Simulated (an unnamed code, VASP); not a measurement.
## WS2: VASP beside the unnamed code

INCAR

```
SYSTEM = WS2
  PREC = Accurate
  ENCUT = 520
  EDIFF = 1E-6
  ISMEAR = 0
  SIGMA = 0.05
  LREAL = .FALSE.
  LASPH = .TRUE.
  NELM = 60
  ALGO = Normal
  ISIF = 2
  LWAVE = .FALSE.
  LCHARG = .TRUE.
  GGA = PS
  LELF = .TRUE.
  LVHAR = .TRUE.
  NBANDS = 35
```

Contents of KPOINTS:

```
regular mesh
0
G
  12 12 2
  0 0 0
```

POSCAR

```
WS2
1.0
    3.1739402409      0.0000000000      0.0000000000
   -1.5869701204      2.7487128787      0.0000000000
    0.0000000000      0.0000000000     12.8084356442
W S
2 4
Direct
    0.3333333333      0.6666666667      0.2500000000
    0.6666666667      0.3333333333      0.7500000000
    0.3333333333      0.6666666667      0.6199879487
    0.6666666667      0.3333333333      0.1199879487
    0.3333333333      0.6666666667      0.8800120513
    0.6666666667      0.3333333333      0.3800120513
```

Input for the unnamed code:

```yaml
crystal:
  lattice:
    - [3.1739402409, 0.0, 0.0]
    - [-1.5869701204, 2.7487128787, 0.0]
    - [0.0, 0.0, 12.8084356442]
  atoms:
    - { symbol: W, position: [0.3333333333, 0.6666666667, 0.25] }
    - { symbol: W, position: [0.6666666667, 0.3333333333, 0.75] }
    - { symbol: S, position: [0.3333333333, 0.6666666667, 0.6199879487] }
    - { symbol: S, position: [0.6666666667, 0.3333333333, 0.1199879487] }
    - { symbol: S, position: [0.3333333333, 0.6666666667, 0.8800120513] }
    - { symbol: S, position: [0.6666666667, 0.3333333333, 0.3800120513] }
basis:
  ecutwfc: 420
kpoints:
  mp_grid: { grid: [12, 12, 2] }
hamiltonian:
  xc: pbesol
  pseudopotentials: { kind: paw, paw: { folder: soft_1 } }
scf:
  occupations: { method: gaussian, width: 0.05 }
output:
  forces: true
  stress: true
  eigenvalues: true
```

Alike in both runs: task single point; functional PBEsol; k mesh 12 × 12 × 2; occupations gaussian, width 0.05 eV; no spin polarisation.

|  | VASP | unnamed code |
| --- | --- | --- |
| version | VASP 6.6.1 | unnamed code |
| potentials or method | VASP PAW PBE potentials, release 64 (W_sv, S) | scalar-relativistic, plane waves, PAW |
| plane-wave cutoff (eV) | 520 | 420 |
| valence electrons in the cell | 52 | 52 |

VASP gave:

- gap on the k mesh at the Fermi level (eV): 1.05
- least direct gap on the mesh (eV): 1.97
- pressure (GPa): -11.5
- traceless stress, the component that is largest in VASP (GPa): -6.30
- rms of the force components (eV/Å): 0.881

Task: Estimate the unnamed code's values.

Result: gap on the k mesh at the Fermi level (eV): 1.04; least direct gap on the mesh (eV): 1.97; pressure (GPa): -11.5; traceless stress, the component that is largest in VASP (GPa): -6.31; rms of the force components (eV/Å): 0.889.

VASP's potentials were made for PBE, not for PBEsol, and the unnamed code warns of the same on its side. Atom by atom the forces differ by 0.008 eV/Å (rms over components). With one functional, cell and mesh, what is left measures potentials, basis and numerics.

Spin-orbit coupling is off throughout.

Cost of the runs:

|  | VASP | unnamed code |
| --- | --- | --- |
| wall time | not given | 8.9 s |
| run on | 1 core | 2 threads |
| processor | Intel Xeon 6975P-C (Granite Rapids) | Arm Neoverse N1 |
| launch command | `mpirun -np 1 vasp_std > vasp.out` | `dft run input.yaml --threads 2 --pin off --max-ram 4096MiB --backend cpu --events-out ev --progress --plain --runs-dir out` |

Each run was timed once on a host shared with other jobs, which can slow it. A time includes anything else that the run computed. The unnamed code was a development build.
